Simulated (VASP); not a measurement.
# CoCN (R3m) in VASP: a series of runs, part 2 of 2

VASP 6.6.1.

## Step 4: Single point, PBE

This run uses another cell than the first one, of 10.81 Å³/atom.

The input, INCAR:

```
SYSTEM = CoCN
ALGO = Normal ; EDIFF = 1E-6
ENCUT = 600 ; GGA = PE
GGA_COMPAT = .FALSE. ; ISIF = 2
ISMEAR = -1 ; LASPH = .TRUE.
LCHARG = .FALSE. ; LREAL = .FALSE.
LWAVE = .FALSE. ; NBANDS = 16
NELM = 120 ; PREC = Accurate
SIGMA = 0.27211386245988
```

The input, KPOINTS:

```
k-points
0
G
  6 6 6
  0 0 0
```

The input, POSCAR:

```
CoCN
1.0
    1.5379268461      0.8879224786      3.9567809123
   -1.5379268461      0.8879224786      3.9567809123
    0.0000000000     -1.7758449572      3.9567809123
Co C N
1 1 1
Direct
    0.9974950000      0.9974950000      0.9974950000
    0.5551223300      0.5551223300      0.5551223300
    0.4381660000      0.4381660000      0.4381660000
```

Potentials or basis: VASP PAW PBE potentials, release 64 (Co, C, N).

Started as:

```
cat potpaw_PBE.64/Co/POTCAR potpaw_PBE.64/C/POTCAR potpaw_PBE.64/N/POTCAR > POTCAR
mpirun -np 1 vasp_std > vasp.out
```

OUTCAR:

```text
SYSTEM = CoCN
   EDIFF = 1E-6
   ENCUT = 600
   GGA = PE
   ISIF = 2
   ISMEAR = -1
   LASPH = .TRUE.
   LREAL = .FALSE.
   NELM = 120
   PREC = Accurate

 ion  position               nearest neighbor table
   1  0.997  0.997  0.997-   3 2.19   3 2.19   3 2.19   2 2.20   2 2.20   2 2.20
   2  0.555  0.555  0.555-   3 1.39   1 2.20   1 2.20   1 2.20
   3  0.438  0.438  0.438-   2 1.39   1 2.19   1 2.19   1 2.19

  LATTYP: Found a trigonal (rhomboedric) cell.
 ALAT       =     4.3370197717
 COS(alpha) =     0.7485112584

  Lattice vectors:

 A1 = (   1.5379268461,   0.8879224786,   3.9567809123)
 A2 = (  -1.5379268461,   0.8879224786,   3.9567809123)
 A3 = (   0.0000000000,  -1.7758449572,   3.9567809123)

Analysis of symmetry for initial positions (statically):
=====================================================================
 Subroutine PRICEL returns:
 Original cell was already a primitive cell.

 Routine SETGRP: Setting up the symmetry group for a
 trigonal (rhombohedral) supercell.

 Subroutine GETGRP returns: Found  6 space group operations
 (whereof  6 operations were pure point group operations)
 out of a pool of 12 trial point group operations.

The static configuration has the point symmetry C_3v.

Analysis of symmetry for dynamics (positions and initial velocities):
=====================================================================
 Subroutine PRICEL returns:
 Original cell was already a primitive cell.

 Routine SETGRP: Setting up the symmetry group for a
 trigonal (rhombohedral) supercell.

 Subroutine GETGRP returns: Found  6 space group operations
 (whereof  6 operations were pure point group operations)
 out of a pool of 12 trial point group operations.

The dynamic configuration has the point symmetry C_3v.

 Subroutine INISYM returns: Found  6 space group operations
 (whereof  6 operations are pure point group operations),
 and found     1 'primitive' translations

----------------------------------------------------------------------------------------

                                     Primitive cell

  volume of cell :      32.4193

  direct lattice vectors                    reciprocal lattice vectors
     1.537926846  0.887922479  3.956780912     0.325112993  0.187704074  0.084243566
    -1.537926846  0.887922479  3.956780912    -0.325112993  0.187704074  0.084243566
     0.000000000 -1.775844957  3.956780912     0.000000000 -0.375408148  0.084243566

  length of vectors
     4.337019772  4.337019772  4.337019772     0.384744404  0.384744404  0.384744404

  position of ions in fractional coordinates (direct lattice)
     0.997495000  0.997495000  0.997495000
     0.555122330  0.555122330  0.555122330
     0.438166000  0.438166000  0.438166000

  ion indices of the primitive-cell ions
   primitive index   ion index
                 1           1
                 2           2
                 3           3

----------------------------------------------------------------------------------------

 KPOINTS: k-points

Automatic generation of k-mesh.
 Grid dimensions read from file:
 generate k-points for:    6    6    6

 Generating k-lattice:

  Cartesian coordinates                     Fractional coordinates (reciprocal lattice)
     0.054185499  0.031284012  0.014040594     0.166666667  0.000000000  0.000000000
    -0.054185499  0.031284012  0.014040594     0.000000000  0.166666667  0.000000000
     0.000000000 -0.062568025  0.014040594     0.000000000  0.000000000  0.166666667

  Length of vectors
     0.064124067  0.064124067  0.064124067

  Shift w.r.t. Gamma in fractional coordinates (k-lattice)
     0.000000000  0.000000000  0.000000000

 Subroutine IBZKPT returns following result:
 ===========================================

 Found     32 irreducible k-points:

 Following reciprocal coordinates:
            Coordinates               Weight
  0.000000  0.000000  0.000000      1.000000
  0.166667  0.000000 -0.000000      6.000000
  0.333333  0.000000  0.000000      6.000000
  0.500000  0.000000  0.000000      3.000000
  0.166667  0.166667 -0.000000      6.000000
  0.333333  0.166667  0.000000     12.000000
[... 16 lines left out ...]
  0.500000  0.500000  0.166667      6.000000
 -0.333333  0.500000  0.166667     12.000000
 [... further k-points ...]
   k-points           NKPTS =     32   k-points in BZ     NKDIM =     32   number of bands    NBANDS=     16
   number of dos      NEDOS =    301   number of ions     NIONS =      3
   total plane-waves  NPLWV =  46656
   dimension x,y,z NGX =    36 NGY =   36 NGZ =   36
   dimension x,y,z NGXF=    72 NGYF=   72 NGZF=   72
   ions per type =               1   1   1
   NGX,Y,Z   is equivalent  to a cutoff of  13.80, 13.80, 13.80 a.u.
   NGXF,Y,Z  is equivalent  to a cutoff of  27.60, 27.60, 27.60 a.u.
 SYSTEM =  CoCN
   PREC   = accura    normal or accurate (medium, high low for compatibility)
   ISTART =      0    job   : 0-new  1-cont  2-samecut
   ICHARG =      2    charge: 1-file 2-atom 10-const
   ISPIN  =      1    spin polarized calculation?
   LNONCOLLINEAR =      F non collinear calculations
   LSORBIT =      F    spin-orbit coupling
   LASPH  =      T    aspherical Exc in radial PAW
   ENCUT  =  600.0 eV  44.10 Ry    6.64 a.u.   8.66  8.66  8.66*2*pi/ulx,y,z
   NELM   =    120;   NELMIN=  2; NELMDL= -5     # of ELM steps
   EDIFF  = 0.1E-05   stopping-criterion for ELM
   LREAL  =      F    real-space projection
   EDIFFG = 0.1E-04   stopping-criterion for IOM
   NSW    =      0    number of steps for IOM
   IBRION =     -1    ionic relax: 0-MD 1-quasi-New 2-CG
   NFREE  =      0    steps in history (QN), initial steepest desc. (CG)
   ISIF   =      2    stress and relaxation
   ISYM   =      2    0-nonsym 1-usesym 2-fastsym
   POTIM  = 0.5000    time-step for ionic-motion
   TEBEG  =    0.0;   TEEND  =   0.0 temperature during run
   PSTRESS=    0.0 pullay stress
   NELECT =      18.0000    total number of electrons
   NUPDOWN=      -1.0000    fix difference up-down
   EMIN   =  10.00;   EMAX   =-10.00  energy-range for DOS
   EFERMI =   0.00;   METHOD = LEGACY
   ISMEAR =    -1;   SIGMA  =   0.27  broadening in eV -4-tet -1-fermi 0-gaus
   EFERMI_NEDOS =   21; number of points for ismear=-14 and -15
   IALGO  =     38    algorithm
   IMIX   =      4    mixing-type and parameters
     AMIX     =   0.40;   BMIX     =  1.00
     AMIX_MAG =   1.60;   BMIX_MAG =  1.00
  volume/ion in A,a.u.               =      10.81        72.93
  Fermi-wavevector in a.u.,A,eV,Ry     =   1.345543  2.542708 24.633167  1.810487
  Thomas-Fermi vector in A             =   2.473448
   LORBIT       =      0    0 simple, 1 ext, 2 COOP (PROOUT), +10 PAW based schemes
   GGA     = PE    functional components
   LHFCALC =     F    Hartree Fock is set to
   AEXX    =    0.0000 exact exchange contribution
   IVDW    =     0    specifies the selected vdW correction
   LEPSILON=     F    determine dielectric tensor
   LRPA    =     F    only Hartree local field effects (RPA)
 non-spin polarized calculation
  energy-cutoff  :      600.00
  volume of cell :       32.42
 maximum number of plane-waves:      1098
 NGX is ok and might be reduce to    36
   NGX = 17   NGY = 17   NGZ = 17

 number of electron      18.0000000 magnetization

 Free energy of the ion-electron system (eV)
  ---------------------------------------------------
  ext. energy  EPLUGINS =         0.00000000
  ---------------------------------------------------
  free energy    TOTEN  =       -22.49466837 eV

  energy without entropy =      -21.80861186  energy(sigma->0) =      -22.15164012

 E-fermi :   4.8684     XC(G=0): -11.2700

 val. band max:        4.8372985916   @ k =   0.5000   0.3333   0.3333
 cond. band min:       4.9006773070   @ k =  -0.1667   0.1667   0.0000
 fundamental gap:      0.0633787155
 Fermi energy:         4.8684287327

 k-point     1 :       0.0000    0.0000    0.0000
  band No.  band energies     occupation
      1     -12.2637      2.00000
      2      -3.1356      2.00000
      3      -2.3261      2.00000
      4       2.4794      1.99969
      5       2.4794      1.99969
      6       3.2863      1.99405
[... 8 lines left out ...]
     15      16.7164      0.00000
     16      20.9945      0.00000
[... 420 lines left out ...]
  band No.  band energies     occupation
      1     -11.2876      2.00000
      2      -3.6482      2.00000
      3      -0.4413      2.00000
      4       0.2223      2.00000
      5       0.9947      2.00000
      6       2.5968      1.99953
[... 8 lines left out ...]
     15      16.8659      0.00000
     16      18.5182      0.00000

 [... further k-points ...]

------------------------ aborting loop because EDIFF is reached ----------------------------------------

  FORCE on cell =-STRESS in cart. coord.  units (eV):
  Direction    XX          YY          ZZ          XY          YZ          ZX
  --------------------------------------------------------------------------------------
  -------------------------------------------------------------------------------------
  Total       -5.1109885     -5.1109885    -14.1006779     -0.0000000      0.0000000      0.0000000
  in kB     -252.5872932   -252.5872933   -696.8616927     -0.0000000      0.0000000      0.0000000
  external PRESSURE =    -400.6787597 kB  Pullay stress =       0.0000000 kB

 VOLUME and BASIS-vectors are now :
 -----------------------------------------------------------------------------
  energy-cutoff  :      600.00
  volume of cell :       32.42
      direct lattice vectors                 reciprocal lattice vectors
     1.537926846  0.887922479  3.956780912     0.325112993  0.187704074  0.084243566
    -1.537926846  0.887922479  3.956780912    -0.325112993  0.187704074  0.084243566
     0.000000000 -1.775844957  3.956780912     0.000000000 -0.375408148  0.084243566

 POSITION                                       TOTAL-FORCE (eV/Angst)
 -----------------------------------------------------------------------------------
      0.00000      0.00000     11.84061         0.000000     -0.000000     -0.109456
      0.00000      0.00000      6.58949         0.000000     -0.000000     -4.057876
      0.00000      0.00000      5.20118         0.000000      0.000000      4.167332
 -----------------------------------------------------------------------------------
    total drift:                               -0.000000      0.000000      0.000413

  FREE ENERGIE OF THE ION-ELECTRON SYSTEM (eV)
  ---------------------------------------------------
  free  energy   TOTEN  =       -22.4946683740 eV

  energy  without entropy=      -21.8086118568  energy(sigma->0) =      -22.15164012
```

stdout:

```text
POSCAR found type information on POSCAR CoC N
 POSCAR found :  3 types and       3 ions
 scaLAPACK will be used
 LDA part: xc-table for (Slater+PW92), standard interpolation
 POSCAR, INCAR and KPOINTS ok, starting setup
 FFT: planning ... GRIDC
 FFT: planning ... GRID_SOFT
 FFT: planning ... GRID
 WAVECAR not read
 entering main loop
```

Run time: 28 s. Hardware: 1 thread of Intel Xeon 8481C, shared host; peak memory 0.21 GiB.

Results:

* Free energy: -22.4947 eV
* Pressure: -40.1 GPa
* Largest force: 4.167 eV/Å
* Band gap on the k mesh: zero (bands 9 and 10 overlap by 1.56 eV)

Forces on the atoms (eV/Å):
```
Co   0.000  0.000 -0.109
C    0.000  0.000 -4.058
N    0.000  0.000  4.167
```

Levels at points of the mesh, in eV from the Fermi level:
```
           k point  band 6  band 7  band 8  band 9  band 10  band 11  band 12  band 13
(0.00, 0.00, 0.00)   -1.58   -1.58   -1.07   -1.02    -1.02     4.91     4.91     8.05
(0.50, 0.00, 0.00)   -1.59   -0.60   -0.39    0.27     0.48     0.71     2.26     8.47
(0.50, 0.50, 0.00)   -2.77   -1.77   -1.17   -0.59     0.18     2.10     4.73     7.86
(0.50, 0.50, 0.50)   -1.45   -1.03   -1.03    0.54     0.54     3.75     3.75     5.73
```

Caveat: the k points lie up to 0.40 Å⁻¹ apart, too coarse for converged energies and pressures of a metal; so wide a smearing shifts energies and pressures; the run has no spin polarisation; forces of over 1 eV/Å act on the atoms, so gaps and moduli don't describe the material at rest.

## Step 5: Single point, PBE

The input, INCAR:

```
SYSTEM = CoCN
PREC = Accurate
ENCUT = 600
EDIFF = 1E-6
ISMEAR = 1
SIGMA = 0.061
LREAL = .False.
LASPH = .True.
NELM = 120
ALGO = Normal
ISIF = 2
LWAVE = .False.
LCHARG = .False.
GGA = PE
NBANDS = 16
GGA_COMPAT = .False.
```

The input, KPOINTS:

```
Automatic mesh
0
Gamma
  6 6 6
  0 0 0
```

The input, POSCAR:

```
CoCN
1.0
    1.4019882300      0.8094382820      3.6070378002
   -1.4019882300      0.8094382820      3.6070378002
    0.0000000000     -1.6188765640      3.6070378002
Co C N
1 1 1
Direct
    0.9974950000      0.9974950000      0.9974950000
    0.5551223300      0.5551223300      0.5551223300
    0.4381660000      0.4381660000      0.4381660000
```

Started as:

```
cat potpaw_PBE.64/Co/POTCAR potpaw_PBE.64/C/POTCAR potpaw_PBE.64/N/POTCAR > POTCAR
mpirun -np 1 vasp_std > vasp.out
```

It took 12 s on 1 thread of Intel Xeon 8481C, shared host; peak memory 0.18 GiB.

It converged, with:

| Quantity | Value |
| --- | --- |
| Free energy | -23.5096 eV |
| Pressure | -0.8 GPa |
| Largest force | 0.156 eV/Å |
| Band gap on the k mesh | zero (bands 9 and 10 overlap by 2.18 eV) |

Forces in eV/Å, atoms in the order of the input:
```
Co   0.000  0.000  0.020
C    0.000  0.000  0.137
N    0.000  0.000 -0.156
```

Stress tensor (GPa, compression positive):
```
-0.89  0.00  0.00
 0.00 -0.89  0.00
 0.00  0.00 -0.58
```

Levels at points of the mesh, in eV from the Fermi level:
| k point | band 5 | band 6 | band 7 | band 8 | band 9 | band 10 | band 11 | band 12 | band 13 | band 14 |
| --- | --- | --- | --- | --- | --- | --- | --- | --- | --- | --- |
| (0.00, 0.00, 0.00) | -3.46 | -2.26 | -2.26 | -1.49 | -1.44 | -1.44 | 6.40 | 6.40 | 10.17 | 10.90 |
| (0.50, 0.00, 0.00) | -5.18 | -2.39 | -0.78 | -0.53 | 0.06 | 0.66 | 1.69 | 2.60 | 9.86 | 11.46 |
| (0.50, 0.50, 0.00) | -4.11 | -4.04 | -2.54 | -1.70 | -0.77 | 0.40 | 3.23 | 6.17 | 9.64 | 10.90 |
| (0.50, 0.50, 0.50) | -4.18 | -2.05 | -1.47 | -1.47 | 0.74 | 0.74 | 4.61 | 4.61 | 7.21 | 11.99 |

Caveat: the k points lie up to 0.44 Å⁻¹ apart, too coarse for converged energies and pressures of a metal; the run has no spin polarisation.

## Step 6: Single point, PBE

The input, INCAR:

```
SYSTEM = CoCN
PREC = Accurate ; ENCUT = 600
EDIFF = 1E-6 ; ISMEAR = -1
SIGMA = 0.34 ; LREAL = .False.
LASPH = .True. ; NELM = 120
ALGO = Normal ; ISIF = 2
LWAVE = .False. ; LCHARG = .False.
GGA = PE ; NBANDS = 16
GGA_COMPAT = .False.
```

The input, KPOINTS:

```
regular mesh
0
Gamma
  6 6 6
  0 0 0
```

POSCAR is that of step 5.

Potentials or basis: VASP PAW PBE potentials, release 64 (Co, C, N).

Started as:

```
cat potpaw_PBE.64/Co/POTCAR potpaw_PBE.64/C/POTCAR potpaw_PBE.64/N/POTCAR > POTCAR
mpirun -np 1 vasp_std > vasp.out
```

Run time: 12 s. Hardware: 1 thread of Intel Xeon 8481C, shared host; peak memory 0.18 GiB.

Results (log left out):

- Free energy: -23.8612 eV
- Pressure: 2.4 GPa
- Largest force: 0.110 eV/Å
- Band gap on the k mesh: zero (bands 9 and 10 overlap by 2.25 eV)

Forces in eV/Å, atoms in the order of the input:
```
Co   0.000  0.000 -0.016
C    0.000  0.000  0.110
N    0.000  0.000 -0.093
```

Stress tensor (GPa, compression positive):
```
2.08 0.00 0.00
0.00 2.08 0.00
0.00 0.00 3.10
```

Levels at points of the mesh, in eV from the Fermi level:
```csv
k point,band 7,band 8,band 9,band 10,band 11,band 12
"(0.00, 0.00, 0.00)",-2.24,-1.59,-1.54,-1.54,6.42,6.42
"(0.50, 0.00, 0.00)",-0.86,-0.59,0.05,0.62,1.62,2.62
"(0.50, 0.50, 0.00)",-2.60,-1.80,-0.85,0.33,3.19,6.19
"(0.50, 0.50, 0.50)",-1.56,-1.56,0.71,0.71,4.65,4.65
```

Caveat: the k points lie up to 0.44 Å⁻¹ apart, too coarse for converged energies and pressures of a metal; so wide a smearing shifts energies and pressures; the run has no spin polarisation. With open d or f shells a metallic result of PBE can be an artefact of self-interaction; +U or a hybrid may open a gap.

## Step 7: Overview

```csv
level,potentials or basis,cell,cutoff (eV),smearing,gap on the mesh (eV),pressure (GPa),largest force (eV/Å)
LDA,"VASP PAW LDA potentials, release 64 (Co_sv, C, N)","a = 3.954 Å, angles 41.5°, 3 atoms",700,gaussian 0.1 eV,none,-17.3,0.29
PBE,"VASP PAW PBE potentials, release 64 (Co, C, N)","a = 3.954 Å, angles 41.5°, 3 atoms",600,methfessel-paxton 0.1 eV,none,-0.8,0.15
PBE,"VASP PAW PBE potentials, release 64 (Co, C, N)","a = 4.337 Å, angles 41.5°, 3 atoms",600,fermi-dirac 0.272114 eV,none,-40.1,4.17
PBE,"VASP PAW PBE potentials, release 64 (Co, C, N)","a = 3.954 Å, angles 41.5°, 3 atoms",600,methfessel-paxton 0.061 eV,none,-0.8,0.16
PBE,"VASP PAW PBE potentials, release 64 (Co, C, N)","a = 3.954 Å, angles 41.5°, 3 atoms",600,fermi-dirac 0.34 eV,none,2.4,0.11
```

Alike in all rows: task single point; no spin polarisation; k mesh 6 × 6 × 6.

Caveats: all runs use coarse meshes; the run has no spin polarisation; so wide a smearing shifts energies and pressures (at least some runs); forces of over 1 eV/Å act on the atoms, so gaps and moduli don't describe the material at rest (at least some runs).

Total energies depend on the potentials used, so only differences within one code and one set of settings carry meaning.

The gap in the log of VASP goes by the Fermi energy; the results here count the filled bands.